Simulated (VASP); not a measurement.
# AgCl (Pm-3m) in VASP: settings compared

AgCl is run at these levels: PBEsol, PBE; tasks: vibrations by perturbation theory, dielectric tensor.

Everything below comes from runs of VASP 6.6.1. Logs are shortened: lines on timing, memory, paths and dates and some standing lists are left out, and cuts for length are marked.

## 1. The cell of the first run

The structure is cubic, space group Pm-3m (No. 221). Conventional cell: a = 3.332 Å, b = 3.332 Å, c = 3.332 Å, α = 90.00°, β = 90.00°, γ = 90.00°. Ag (site symmetry m-3m) has 8 Cl at 2.89 Å and 6 Ag at 3.33 Å within 3.8 Å. Within 3.8 Å of Cl (site symmetry m-3m) lie 8 Ag at 2.89 Å and 6 Cl at 3.33 Å.

## 2. Vibrations by perturbation theory, PBEsol

File INCAR:

```
PREC     = Accurate       # precision mode
ENCUT    = 520            # plane-wave cutoff, eV
EDIFF    = 1E-8           # SCF threshold, eV
ISMEAR   = 0              # smearing method
SIGMA    = 0.01           # smearing width, eV
LREAL    = False          # projectors in reciprocal space
LASPH    = True           # aspherical terms in the spheres
NELM     = 80             # most SCF steps
ALGO     = Normal         # electronic algorithm
ISIF     = 2              # what is computed and relaxed
LWAVE    = False          # write WAVECAR
LCHARG   = True           # write CHGCAR
GGA      = PS             # functional
IBRION   = 8              # ionic algorithm
NSW      = 1              # ionic steps
LEPSILON = True           # dielectric tensor by DFPT
```

File KPOINTS:

```
Automatic mesh
0
Gamma
  6 6 6
```

File POSCAR:

```
AgCl
1.0
    3.3316021114      0.0000000000      0.0000000000
    0.0000000000      3.3316021114      0.0000000000
    0.0000000000      0.0000000000      3.3316021114
Ag Cl
1 1
Direct
    0.0000000000      0.0000000000      0.0000000000
    0.5000000000      0.5000000000      0.5000000000
```

Potentials or basis: VASP PAW PBE potentials, release 64 (Ag, Cl).

Launch:

```bash
cat potpaw_PBE.64/Ag/POTCAR potpaw_PBE.64/Cl/POTCAR > POTCAR
mpirun -np 1 vasp_std > vasp.out
```

OUTCAR:

```text
PREC = Accurate
   ENCUT = 520
   EDIFF = 1E-8
   ISMEAR = 0
   LREAL = False
   LASPH = True
   NELM = 80
   ISIF = 2
   GGA = PS
   IBRION = 8
   NSW = 1
   LEPSILON = True

 ion  position               nearest neighbor table
   1  0.000  0.000  0.000-   2 2.89   2 2.89   2 2.89   2 2.89   2 2.89   2 2.89   2 2.89   2 2.89

   2  0.500  0.500  0.500-   1 2.89   1 2.89   1 2.89   1 2.89   1 2.89   1 2.89   1 2.89   1 2.89

  LATTYP: Found a simple cubic cell.
 ALAT       =     3.3316021114

  Lattice vectors:

 A1 = (   3.3316021114,   0.0000000000,   0.0000000000)
 A2 = (   0.0000000000,   3.3316021114,   0.0000000000)
 A3 = (   0.0000000000,   0.0000000000,   3.3316021114)

Analysis of symmetry for initial positions (statically):
=====================================================================
 Subroutine PRICEL returns:
 Original cell was already a primitive cell.

 Routine SETGRP: Setting up the symmetry group for a
 simple cubic supercell.

 Subroutine GETGRP returns: Found 48 space group operations
 (whereof 48 operations were pure point group operations)
 out of a pool of 48 trial point group operations.

The static configuration has the point symmetry O_h .

Analysis of symmetry for dynamics (positions and initial velocities):
=====================================================================
 Subroutine PRICEL returns:
 Original cell was already a primitive cell.

 Routine SETGRP: Setting up the symmetry group for a
 simple cubic supercell.

 Subroutine GETGRP returns: Found 48 space group operations
 (whereof 48 operations were pure point group operations)
 out of a pool of 48 trial point group operations.

The dynamic configuration has the point symmetry O_h .

 Subroutine INISYM returns: Found 48 space group operations
 (whereof 48 operations are pure point group operations),
 and found     1 'primitive' translations

----------------------------------------------------------------------------------------

                                     Primitive cell

  volume of cell :      36.9794

  direct lattice vectors                    reciprocal lattice vectors
     3.331602111  0.000000000  0.000000000     0.300155891  0.000000000  0.000000000
     0.000000000  3.331602111  0.000000000     0.000000000  0.300155891  0.000000000
     0.000000000  0.000000000  3.331602111     0.000000000  0.000000000  0.300155891

  length of vectors
     3.331602111  3.331602111  3.331602111     0.300155891  0.300155891  0.300155891

  position of ions in fractional coordinates (direct lattice)
     0.000000000  0.000000000  0.000000000
     0.500000000  0.500000000  0.500000000

  ion indices of the primitive-cell ions
   primitive index   ion index
                 1           1
                 2           2

----------------------------------------------------------------------------------------

 KPOINTS: Automatic mesh

Automatic generation of k-mesh.
 Grid dimensions read from file:
 generate k-points for:    6    6    6

[... 463 lines left out ...]
 ------------------------------------------------------

 Free energy of the ion-electron system (eV)
  ---------------------------------------------------
  ---------------------------------------------------
  free energy    TOTEN  =        -0.59743340 eV

  energy without entropy =       -0.59743340

------------------------ aborting loop because EDIFF is reached ----------------------------------------

--------------------------------------- Ionic step        2  -------------------------------------------

------------------------ aborting loop because EDIFF is reached ----------------------------------------

--------------------------------------- Ionic step        3  -------------------------------------------

------------------------ aborting loop because EDIFF is reached ----------------------------------------

 PIEZOELECTRIC TENSOR FIELD DIRECTION 3  (e Angst)
 -----------------------------------------------------------------------------
    -0.00021  0.00000 -0.00000           ( -0.00001  0.00000  0.00000)
     0.00000 -0.00021  0.00000           (  0.00000 -0.00001  0.00000)
     0.00000 -0.00000  0.00108           (  0.00000  0.00000  0.00007)

 PIEZOELECTRIC TENSOR FIELD DIRECTION 3  (C/m^2)
 -----------------------------------------------------------------------------
    -0.00009  0.00000 -0.00000
     0.00000 -0.00009  0.00000
     0.00000 -0.00000  0.00047

--------------------------------------- Ionic step        4  -------------------------------------------

------------------------ aborting loop because EDIFF is reached ----------------------------------------

[... ionic steps 5 to 6 ...]

--------------------------------------- Ionic step        7  -------------------------------------------

 Free energy of the ion-electron system (eV)
  ---------------------------------------------------
  ---------------------------------------------------
  free energy    TOTEN  =        -0.18692407 eV

  energy without entropy =       -0.18692407

------------------------ aborting loop because EDIFF is reached ----------------------------------------

 INTERNAL STRAIN TENSOR  FOR ION    2  DIRECTION 1   (eV/Angst):
 -----------------------------------------------------------------------------
    -0.03914  0.00000  0.00000
     0.00000  0.00882  0.00000
     0.00000  0.00000  0.00882

 MACROSCOPIC STATIC DIELECTRIC TENSOR (including local field effects in DFT)
 ------------------------------------------------------
           6.620570     0.000000    -0.000000
          -0.000000     6.620570    -0.000000
           0.000000     0.000000     6.620570
 ------------------------------------------------------

 PIEZOELECTRIC TENSOR (including local field effects)  for field in x, y, z        (e  Angst)
          XX          YY          ZZ          XY          YZ          ZX
  --------------------------------------------------------------------------------
  x     0.00000     0.00000     0.00000     0.00000     0.00000     0.00000
  y     0.00000     0.00000     0.00000     0.00000     0.00000     0.00000
  z     0.00000     0.00000     0.00000     0.00000     0.00000     0.00000

 PIEZOELECTRIC TENSOR (including local field effects)  for field in x, y, z        (C/m^2)
          XX          YY          ZZ          XY          YZ          ZX
  --------------------------------------------------------------------------------
  x     0.00000     0.00000     0.00000     0.00000     0.00000     0.00000
  y     0.00000     0.00000     0.00000     0.00000     0.00000     0.00000
  z     0.00000     0.00000     0.00000     0.00000     0.00000     0.00000

 BORN EFFECTIVE CHARGES (including local field effects) (in |e|, cummulative output)
 ---------------------------------------------------------------------------------
 ion    1
    1     1.59107     0.00000    -0.00000
    2    -0.00000     1.59107    -0.00000
    3     0.00000     0.00000     1.59107
 ion    2
    1    -1.59107    -0.00000     0.00000
    2     0.00000    -1.59107     0.00000
    3     0.00000     0.00000    -1.59107

 INTERNAL STRAIN TENSOR FOR ION    2 for displacements in x,y,z  (eV/Angst):
          X           Y           Z          XY          YZ          ZX
  --------------------------------------------------------------------------------
  x     0.00000     0.00000     0.00000     0.00000     0.00000     0.00000
  y     0.00000     0.00000     0.00000     0.00000     0.00000     0.00000
  z     0.00000     0.00000     0.00000     0.00000     0.00000     0.00000

 SECOND DERIVATIVES (NOT SYMMETRIZED)
 ------------------------------------
               1X          1Y          1Z          2X          2Y          2Z
  1X    -0.536830    0.000000   -0.000000    0.536830   -0.000000    0.000000
  1Y     0.000000   -0.536830    0.000000   -0.000000    0.536830   -0.000000
  1Z     0.000000    0.000000   -0.536830   -0.000000   -0.000000    0.536830
  2X     0.547870    0.000000    0.000000   -0.547870   -0.000000    0.000000
  2Y     0.000000    0.547870    0.000000   -0.000000   -0.547870   -0.000000
  2Z    -0.000000    0.000000    0.547870    0.000000    0.000000   -0.547870

 Eigenvectors and eigenvalues of the dynamical matrix
 ----------------------------------------------------

   1 f  =    2.234553 THz    14.040109 2PiTHz   74.536657 cm-1     9.241363 meV
             X         Y         Z           dx          dy          dz
      0.000000  0.000000  0.000000    -0.493566   -0.000000    0.000000
      1.665801  1.665801  1.665801     0.869709   -0.000000    0.000000
[... 21 lines left out ...]
   6 f/i=    0.009763 THz     0.061345 2PiTHz    0.325669 cm-1     0.040378 meV
             X         Y         Z           dx          dy          dz
      0.000000  0.000000  0.000000    -0.000000    0.000000   -0.869709
      1.665801  1.665801  1.665801    -0.000000    0.000000   -0.493566

--------------------------------------------------------------------------------------------------------

 MACROSCOPIC STATIC DIELECTRIC TENSOR IONIC CONTRIBUTION
 ------------------------------------------------------
          22.839273     0.000000    -0.000000
           0.000000    22.839273    -0.000000
          -0.000000    -0.000000    22.839273
 ------------------------------------------------------

 ELASTIC MODULI CONTR FROM IONIC RELAXATION (kBar)
 Direction    XX          YY          ZZ          XY          YZ          ZX
 --------------------------------------------------------------------------------
 XX           0.0000      0.0000      0.0000      0.0000      0.0000      0.0000
 YY           0.0000      0.0000      0.0000      0.0000      0.0000      0.0000
 ZZ           0.0000      0.0000      0.0000      0.0000      0.0000      0.0000
 XY           0.0000      0.0000      0.0000      0.0000      0.0000      0.0000
 YZ           0.0000      0.0000      0.0000      0.0000      0.0000      0.0000
 ZX           0.0000      0.0000      0.0000      0.0000      0.0000      0.0000
 --------------------------------------------------------------------------------

 PIEZOELECTRIC TENSOR IONIC CONTR  for field in x, y, z        (C/m^2)
          XX          YY          ZZ          XY          YZ          ZX
  --------------------------------------------------------------------------------
  x     0.00000     0.00000     0.00000     0.00000     0.00000     0.00000
  y     0.00000     0.00000     0.00000     0.00000     0.00000     0.00000
  z     0.00000     0.00000     0.00000     0.00000     0.00000     0.00000
```

It took 2.2 min on 1 thread of AMD EPYC 9755, shared host; peak memory 0.17 GiB.

What came out:

```
Electronic dielectric tensor (diagonal)                 : 6.62
Born charges (mean of the diagonal)                     : Ag +1.59; Cl -1.59 e
Highest phonon frequency at Γ, LO-TO splitting left out : 75 cm⁻¹
```

Phonon frequencies in cm⁻¹ (negative: imaginary):
| q point | frequencies |
| --- | --- |
| (0.000, 0.000, 0.000) | 0 0 0 75 75 75 |

Electronic dielectric tensor:
```
6.62 0.00 0.00
0.00 6.62 0.00
0.00 0.00 6.62
```

Born effective charge tensors (e):
atom 1, Ag
```
1.59 0.00 0.00
0.00 1.59 0.00
0.00 0.00 1.59
```
atom 2, Cl
```
-1.59  0.00  0.00
 0.00 -1.59  0.00
 0.00  0.00 -1.59
```

Caveat: the structure was generated, so it needn't be the stable form of AgCl; the PAW data sets were made with another functional, which shifts forces and pressure a little.

## 3. Dielectric tensor, PBE

This run uses another cell than the first one, of 19.58 Å³/atom.

File INCAR:

```
PREC = Accurate
ENCUT = 520
EDIFF = 1E-8
ISMEAR = 0
SIGMA = 0.01
LREAL = False
LASPH = True
NELM = 80
ALGO = Normal
ISIF = 2
LWAVE = False
LCHARG = False
GGA = PE
LEPSILON = True
```

KPOINTS is that of step 2.

File POSCAR:

```
AgCl
1.0
    3.3955880235      0.0000000000      0.0000000000
    0.0000000000      3.3955880235      0.0000000000
    0.0000000000      0.0000000000      3.3955880235
Ag Cl
1 1
Direct
    0.0000000000      0.0000000000      0.0000000000
    0.5000000000      0.5000000000      0.5000000000
```

Potentials or basis: VASP PAW PBE potentials, release 64 (Ag, Cl).

Launch:

```bash
cat potpaw_PBE.64/Ag/POTCAR potpaw_PBE.64/Cl/POTCAR > POTCAR
mpirun -np 1 vasp_std > vasp.out
```

OUTCAR:

```text
PREC = Accurate
   ENCUT = 520
   EDIFF = 1E-8
   ISMEAR = 0
   LREAL = False
   LASPH = True
   NELM = 80
   ISIF = 2
   GGA = PE
   LEPSILON = True

 ion  position               nearest neighbor table
   1  0.000  0.000  0.000-   2 2.94   2 2.94   2 2.94   2 2.94   2 2.94   2 2.94   2 2.94   2 2.94

   2  0.500  0.500  0.500-   1 2.94   1 2.94   1 2.94   1 2.94   1 2.94   1 2.94   1 2.94   1 2.94

  LATTYP: Found a simple cubic cell.
 ALAT       =     3.3955880235

  Lattice vectors:

 A1 = (   3.3955880235,   0.0000000000,   0.0000000000)
 A2 = (   0.0000000000,   3.3955880235,   0.0000000000)
 A3 = (   0.0000000000,   0.0000000000,   3.3955880235)

Analysis of symmetry for initial positions (statically):
=====================================================================
 Subroutine PRICEL returns:
 Original cell was already a primitive cell.

 Routine SETGRP: Setting up the symmetry group for a
 simple cubic supercell.

 Subroutine GETGRP returns: Found 48 space group operations
 (whereof 48 operations were pure point group operations)
 out of a pool of 48 trial point group operations.

The static configuration has the point symmetry O_h .

Analysis of symmetry for dynamics (positions and initial velocities):
=====================================================================
[... 531 lines left out ...]

  energy without entropy =       -0.58409480

------------------------ aborting loop because EDIFF is reached ----------------------------------------

 PIEZOELECTRIC TENSOR FIELD DIRECTION 3  (e Angst)
 -----------------------------------------------------------------------------
    -0.00012  0.00000  0.00000           ( -0.00001  0.00000  0.00000)
     0.00000 -0.00012  0.00000           (  0.00000 -0.00001  0.00000)
     0.00000  0.00000  0.00098           (  0.00000  0.00000  0.00007)

 PIEZOELECTRIC TENSOR FIELD DIRECTION 3  (C/m^2)
 -----------------------------------------------------------------------------
    -0.00005  0.00000  0.00000
     0.00000 -0.00005  0.00000
     0.00000  0.00000  0.00040

 MACROSCOPIC STATIC DIELECTRIC TENSOR (including local field effects in DFT)
 ------------------------------------------------------
           6.138413     0.000000     0.000000
           0.000000     6.138413     0.000000
          -0.000000    -0.000000     6.138413
 ------------------------------------------------------

 PIEZOELECTRIC TENSOR (including local field effects)  for field in x, y, z        (e  Angst)
          XX          YY          ZZ          XY          YZ          ZX
  --------------------------------------------------------------------------------
  x     0.00000     0.00000     0.00000     0.00000     0.00000     0.00000
  y     0.00000     0.00000     0.00000     0.00000     0.00000     0.00000
  z     0.00000     0.00000     0.00000     0.00000     0.00000     0.00000

 PIEZOELECTRIC TENSOR (including local field effects)  for field in x, y, z        (C/m^2)
          XX          YY          ZZ          XY          YZ          ZX
  --------------------------------------------------------------------------------
  x     0.00000     0.00000     0.00000     0.00000     0.00000     0.00000
  y     0.00000     0.00000     0.00000     0.00000     0.00000     0.00000
  z     0.00000     0.00000     0.00000     0.00000     0.00000     0.00000

 BORN EFFECTIVE CHARGES (including local field effects) (in |e|, cummulative output)
 ---------------------------------------------------------------------------------
 ion    1
    1     1.60377     0.00000     0.00000
    2     0.00000     1.60377    -0.00000
    3     0.00000     0.00000     1.60377
 ion    2
    1    -1.60377     0.00000     0.00000
    2     0.00000    -1.60377     0.00000
    3    -0.00000    -0.00000    -1.60377
```

Wall time 1.7 min (1 thread of AMD EPYC 9755, shared host); peak memory 0.17 GiB.

Results:

```yaml
Band_gap_on_the_k_mesh: 0.58 eV (least direct gap 2.19 eV)
Electronic_dielectric_tensor_diagonal: 6.14
Born_charges_mean_of_the_diagonal: Ag +1.60; Cl -1.60 e
```

Levels at points of the mesh, in eV from the valence-band top:
```
           k point  band 6  band 7  band 8  band 9  band 10  band 11  band 12  band 13
(0.00, 0.00, 0.00)   -1.85   -1.61   -1.61   -1.61     0.58     9.40     9.40    13.92
(0.50, 0.00, 0.00)   -1.80   -1.47    0.00    0.00     4.92     5.67     9.30    10.02
(0.50, 0.50, 0.00)   -2.16   -2.16   -1.53   -0.95     2.78     9.07     9.07    10.65
(0.50, 0.50, 0.50)   -1.51   -0.17   -0.17   -0.17     4.69     4.69     4.69     6.92
```

Electronic dielectric tensor:
```
6.14 0.00 0.00
0.00 6.14 0.00
0.00 0.00 6.14
```

Born effective charge tensors (e):
atom 1, Ag
```
1.60 0.00 0.00
0.00 1.60 0.00
0.00 0.00 1.60
```
atom 2, Cl
```
-1.60  0.00  0.00
 0.00 -1.60  0.00
 0.00  0.00 -1.60
```

Caveat: the gap is small at this level, which inflates the dielectric constant; the structure was generated, so it needn't be the stable form of AgCl; semilocal functionals underestimate gaps, and a narrow one can read as zero. A k mesh can miss the band edges.
